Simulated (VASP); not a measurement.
# MoSeS in VASP: single point with PBEsol+D3(BJ)

Aim: the single point of MoSeS with PBEsol+D3(BJ).

Program: VASP 6.6.1. These are calculated values, not measurements. Logs are shortened: lines on timing, memory, paths and dates and some standing lists are left out, and cuts for length are marked.

### 1 The cell of the first run

The cell holds a slab with vacuum, 3 atoms: a = 3.146 Å, b = 3.146 Å, c = 24.520 Å, α = 90.00°, β = 90.00°, γ = 120.00°.

### 2 Single point, PBEsol+D3(BJ)

Input file INCAR:

```
PREC = Accurate
ENCUT = 400
EDIFF = 1E-6
ISMEAR = 0
SIGMA = 0.04
LREAL = F
LASPH = T
NELM = 120
ALGO = Normal
ISIF = 2
LWAVE = F
LCHARG = F
LDIPOL = T
IDIPOL = 3
DIPOL = 0.5 0.5 0.617
GGA = PS
IVDW = 12
NBANDS = 20
GGA_COMPAT = F
NELMDL = -8
```

Input file KPOINTS:

```
regular mesh
0
Gamma
  12 12 1
```

Input file POSCAR:

```
MoSeS
1.0
    3.1462484848      0.0000000000      0.0000000000
   -1.5731242424      2.7247311145      0.0000000000
    0.0000000000      0.0000000000     24.5200000000
S Mo Se
1 1 1
Direct
    0.3333333333      0.6666666667      0.5521300793
    0.0000000000      0.0000000000      0.6147919612
    0.3333333333      0.6666666667      0.6847416552
```

Potentials or basis: VASP PAW PBE potentials, release 64 (S, Mo_sv, Se).

Launch:

```console
$ cat potpaw_PBE.64/S/POTCAR potpaw_PBE.64/Mo_sv/POTCAR potpaw_PBE.64/Se/POTCAR > POTCAR
$ mpirun -np 1 vasp_std > vasp.out
```

OUTCAR:

```text
PREC = Accurate
   ENCUT = 400
   EDIFF = 1E-6
   ISMEAR = 0
   LREAL = F
   LASPH = T
   NELM = 120
   ISIF = 2
   GGA = PS
   IVDW = 12
   NELMDL = -8
 IVDW          = 12

 ion  position               nearest neighbor table
   1  0.333  0.667  0.552-   2 2.38   2 2.38   2 2.38
   2  0.000  0.000  0.615-   1 2.38   1 2.38   1 2.38   3 2.50   3 2.50   3 2.50
   3  0.333  0.667  0.685-   2 2.50   2 2.50   2 2.50

  LATTYP: Found a hexagonal cell.
 ALAT       =     3.1462484848
 C/A-ratio  =     7.7934086003

  Lattice vectors:

 A1 = (   3.1462484848,   0.0000000000,   0.0000000000)
 A2 = (  -1.5731242424,   2.7247311145,   0.0000000000)
 A3 = (   0.0000000000,   0.0000000000,  24.5200000000)

Analysis of symmetry for initial positions (statically):
=====================================================================
 Subroutine PRICEL returns:
 Original cell was already a primitive cell.

 Routine SETGRP: Setting up the symmetry group for a
 hexagonal supercell.

 Subroutine GETGRP returns: Found  6 space group operations
 (whereof  6 operations were pure point group operations)
 out of a pool of 24 trial point group operations.

The static configuration has the point symmetry C_3v.

Analysis of symmetry for dynamics (positions and initial velocities):
=====================================================================
 Subroutine PRICEL returns:
 Original cell was already a primitive cell.

 Routine SETGRP: Setting up the symmetry group for a
 hexagonal supercell.

 Subroutine GETGRP returns: Found  6 space group operations
 (whereof  6 operations were pure point group operations)
 out of a pool of 24 trial point group operations.

The dynamic configuration has the point symmetry C_3v.

 Subroutine INISYM returns: Found  6 space group operations
 (whereof  6 operations are pure point group operations),
 and found     1 'primitive' translations

----------------------------------------------------------------------------------------

                                     Primitive cell

  volume of cell :     210.2021

  direct lattice vectors                    reciprocal lattice vectors
     3.146248485  0.000000000  0.000000000     0.317838850  0.183504346  0.000000000
    -1.573124242  2.724731114  0.000000000     0.000000000  0.367008691  0.000000000
     0.000000000  0.000000000 24.520000000     0.000000000  0.000000000  0.040783034

  length of vectors
     3.146248485  3.146248485 24.520000000     0.367008691  0.367008691  0.040783034

  position of ions in fractional coordinates (direct lattice)
     0.333333333  0.666666667  0.552130079
     0.000000000  0.000000000  0.614791961
     0.333333333  0.666666667  0.684741655

  ion indices of the primitive-cell ions
   primitive index   ion index
                 1           1
                 2           2
                 3           3

----------------------------------------------------------------------------------------

 KPOINTS: regular mesh

Automatic generation of k-mesh.
 Grid dimensions read from file:
 generate k-points for:   12   12    1

 Generating k-lattice:

  Cartesian coordinates                     Fractional coordinates (reciprocal lattice)
     0.026486571  0.015292029  0.000000000     0.083333333  0.000000000  0.000000000
     0.000000000  0.030584058  0.000000000     0.000000000  0.083333333  0.000000000
     0.000000000  0.000000000  0.040783034     0.000000000  0.000000000  1.000000000

  Length of vectors
     0.030584058  0.030584058  0.040783034

  Shift w.r.t. Gamma in fractional coordinates (k-lattice)
     0.000000000  0.000000000  0.000000000

 Subroutine IBZKPT returns following result:
 ===========================================

 Found     19 irreducible k-points:

 Following reciprocal coordinates:
            Coordinates               Weight
  0.000000  0.000000  0.000000      1.000000
  0.083333  0.000000  0.000000      6.000000
  0.166667  0.000000  0.000000      6.000000
  0.250000  0.000000  0.000000      6.000000
  0.333333  0.000000  0.000000      6.000000
  0.416667  0.000000  0.000000      6.000000
[... 11 lines left out ...]
  0.333333  0.250000  0.000000     12.000000
  0.333333  0.333333  0.000000      2.000000
   k-points           NKPTS =     19   k-points in BZ     NKDIM =     19   number of bands    NBANDS=     20
   number of dos      NEDOS =    301   number of ions     NIONS =      3
   total plane-waves  NPLWV =  92160
   dimension x,y,z NGX =    24 NGY =   24 NGZ =  160
   dimension x,y,z NGXF=    48 NGYF=   48 NGZF=  320
   ions per type =               1   1   1
   NGX,Y,Z   is equivalent  to a cutoff of  12.68, 12.68, 10.85 a.u.
   NGXF,Y,Z  is equivalent  to a cutoff of  25.36, 25.36, 21.70 a.u.
 SYSTEM =  unknown system
   PREC   = accura    normal or accurate (medium, high low for compatibility)
   ISTART =      0    job   : 0-new  1-cont  2-samecut
   ICHARG =      2    charge: 1-file 2-atom 10-const
   ISPIN  =      1    spin polarized calculation?
   LNONCOLLINEAR =      F non collinear calculations
   LSORBIT =      F    spin-orbit coupling
   LASPH  =      T    aspherical Exc in radial PAW
   ENCUT  =  400.0 eV  29.40 Ry    5.42 a.u.   5.13  5.13 39.99*2*pi/ulx,y,z
   NELM   =    120;   NELMIN=  2; NELMDL= -8     # of ELM steps
   EDIFF  = 0.1E-05   stopping-criterion for ELM
   LREAL  =      F    real-space projection
   EDIFFG = 0.1E-04   stopping-criterion for IOM
   NSW    =      0    number of steps for IOM
   IBRION =     -1    ionic relax: 0-MD 1-quasi-New 2-CG
   NFREE  =      0    steps in history (QN), initial steepest desc. (CG)
   ISIF   =      2    stress and relaxation
   ISYM   =      2    0-nonsym 1-usesym 2-fastsym
   POTIM  = 0.5000    time-step for ionic-motion
   TEBEG  =    0.0;   TEEND  =   0.0 temperature during run
   PSTRESS=    0.0 pullay stress
   NELECT =      26.0000    total number of electrons
   NUPDOWN=      -1.0000    fix difference up-down
   EMIN   =  10.00;   EMAX   =-10.00  energy-range for DOS
   EFERMI =   0.00;   METHOD = LEGACY
   ISMEAR =     0;   SIGMA  =   0.04  broadening in eV -4-tet -1-fermi 0-gaus
   EFERMI_NEDOS =   21; number of points for ismear=-14 and -15
   IALGO  =     38    algorithm
   IMIX   =      4    mixing-type and parameters
     AMIX     =   0.40;   BMIX     =  1.00
     AMIX_MAG =   1.60;   BMIX_MAG =  1.00
  volume/ion in A,a.u.               =      70.07       472.84
  Fermi-wavevector in a.u.,A,eV,Ry     =   0.815681  1.541413  9.052434  0.665335
  Thomas-Fermi vector in A             =   1.925813
   LORBIT       =      0    0 simple, 1 ext, 2 COOP (PROOUT), +10 PAW based schemes
   GGA     = PS    functional components
   LHFCALC =     F    Hartree Fock is set to
   AEXX    =    0.0000 exact exchange contribution
   IVDW    =    12    specifies the selected vdW correction
   LEPSILON=     F    determine dielectric tensor
   LRPA    =     F    only Hartree local field effects (RPA)
 non-spin polarized calculation
 Gauss-broadening in eV      SIGMA  =   0.04
  energy-cutoff  :      400.00
  volume of cell :      210.20
 maximum number of plane-waves:      3847
 NGX is ok and might be reduce to    24
   NGX = 11   NGY = 11   NGZ = 79

 dipolmoment           0.000000      0.000000      0.000017 electrons x Angstroem

 number of electron      25.9999999 magnetization

 dipolmoment           0.000000      0.000000     -0.034123 electrons x Angstroem

 Free energy of the ion-electron system (eV)
  ---------------------------------------------------
  ext. energy  EPLUGINS =         0.00000000
  ---------------------------------------------------
  free energy    TOTEN  =       -22.44884602 eV

  energy without entropy =      -22.44884602  energy(sigma->0) =      -22.44884602

 E-fermi :  -2.1841     XC(G=0):  -3.2987

 val. band max:       -2.3787350993   @ k =   0.3333   0.3333   0.0000
 cond. band min:      -0.6994824593   @ k =   0.1667   0.1667   0.0000
 fundamental gap:      1.6792526400
 Fermi energy:        -2.1841390025

 k-point     1 :       0.0000    0.0000    0.0000
  band No.  band energies     occupation
      1     -62.9875      2.00000
      2     -37.2486      2.00000
      3     -36.9345      2.00000
      4     -36.9345      2.00000
      5     -16.9511      2.00000
      6     -15.5697      2.00000
[... 12 lines left out ...]
     19       3.2334      0.00000
     20       3.2535      0.00000

 k-point     2 :       0.0833    0.0000    0.0000
  band No.  band energies     occupation
      1     -62.9845      2.00000
      2     -37.2427      2.00000
      3     -36.9636      2.00000
      4     -36.9411      2.00000
      5     -16.8389      2.00000
      6     -15.5124      2.00000
[... 12 lines left out ...]
     19       3.3754      0.00000
     20       3.4257      0.00000

 k-point     3 :       0.1667    0.0000    0.0000
  band No.  band energies     occupation
      1     -62.9764      2.00000
      2     -37.2264      2.00000
      3     -37.0430      2.00000
      4     -36.9589      2.00000
      5     -16.5170      2.00000
      6     -15.3489      2.00000
[... 12 lines left out ...]
     19       3.7923      0.00000
     20       3.8451      0.00000

 k-point     4 :       0.2500    0.0000    0.0000
  band No.  band energies     occupation
      1     -62.9652      2.00000
      2     -37.2041      2.00000
      3     -37.1499      2.00000
      4     -36.9835      2.00000
      5     -16.0314      2.00000
      6     -15.1058      2.00000
[... 314 lines left out ...]
 k-point    18 :       0.3333    0.2500    0.0000
  band No.  band energies     occupation
      1     -62.9388      2.00000
      2     -37.2855      2.00000
      3     -37.1559      2.00000
      4     -37.1509      2.00000
      5     -14.5819      2.00000
      6     -14.3336      2.00000
[... 12 lines left out ...]
     19       5.6639      0.00000
     20       6.7260      0.00000

 k-point    19 :       0.3333    0.3333    0.0000
  band No.  band energies     occupation
      1     -62.9373      2.00000
      2     -37.2531      2.00000
      3     -37.2061      2.00000
      4     -37.1479      2.00000
      5     -14.4937      2.00000
      6     -14.2672      2.00000
[... 12 lines left out ...]
     19       4.8052      0.00000
     20       7.0961      0.00000

------------------------ aborting loop because EDIFF is reached ----------------------------------------

 vacuum level on the upper side and lower side of the slab       (xc-potential included)        -0.359         0.343

 Edisp (eV)   -0.82607

 E8    (eV) :    -0.5532

  FORCE on cell =-STRESS in cart. coord.  units (eV):
  Direction    XX          YY          ZZ          XY          YZ          ZX
  --------------------------------------------------------------------------------------
  -------------------------------------------------------------------------------------
  Total       0.86370     0.86370     0.14542     0.00000    -0.00000     0.00000
  in kB       6.58317     6.58317     1.10842     0.00000    -0.00000     0.00000
  external pressure =        4.76 kB  Pullay stress =        0.00 kB

 VOLUME and BASIS-vectors are now :
 -----------------------------------------------------------------------------
  energy-cutoff  :      400.00
  volume of cell :      210.20
      direct lattice vectors                 reciprocal lattice vectors
     3.146248485  0.000000000  0.000000000     0.317838850  0.183504346  0.000000000
    -1.573124242  2.724731114  0.000000000     0.000000000  0.367008691  0.000000000
     0.000000000  0.000000000 24.520000000     0.000000000  0.000000000  0.040783034

 POSITION                                       TOTAL-FORCE (eV/Angst)
 -----------------------------------------------------------------------------------
     -0.00000      1.81649     13.53823         0.000000     -0.000000     -0.096802
      0.00000      0.00000     15.07470         0.000000      0.000000      0.030192
     -0.00000      1.81649     16.78987        -0.000000      0.000000      0.066610
 -----------------------------------------------------------------------------------
    total drift:                                0.000000     -0.000000      0.000223

  FREE ENERGIE OF THE ION-ELECTRON SYSTEM (eV)
  ---------------------------------------------------
  free  energy   TOTEN  =       -23.2749177498 eV

  energy  without entropy=      -23.2749177498  energy(sigma->0) =      -23.27491775

 vacuum level on the upper side and lower side of the slab         2.858         3.578
```

Run time: 1.7 min. Hardware: 1 thread of Intel Xeon (Emerald Rapids), shared host; peak memory 0.3 GiB.

What came out:

```
Free energy                : -23.2749 eV
Largest force              : 0.097 eV/Å
Band gap on the k mesh     : 1.68 eV (least direct gap 1.91 eV)
Dispersion energy per atom : -0.275 eV
```

Forces in eV/Å, atoms in the order of the input:
```
S    0.000  0.000 -0.097
Mo   0.000  0.000  0.030
Se   0.000  0.000  0.067
```

Caveat: the PAW data sets were made with another functional, which shifts forces and pressure a little.
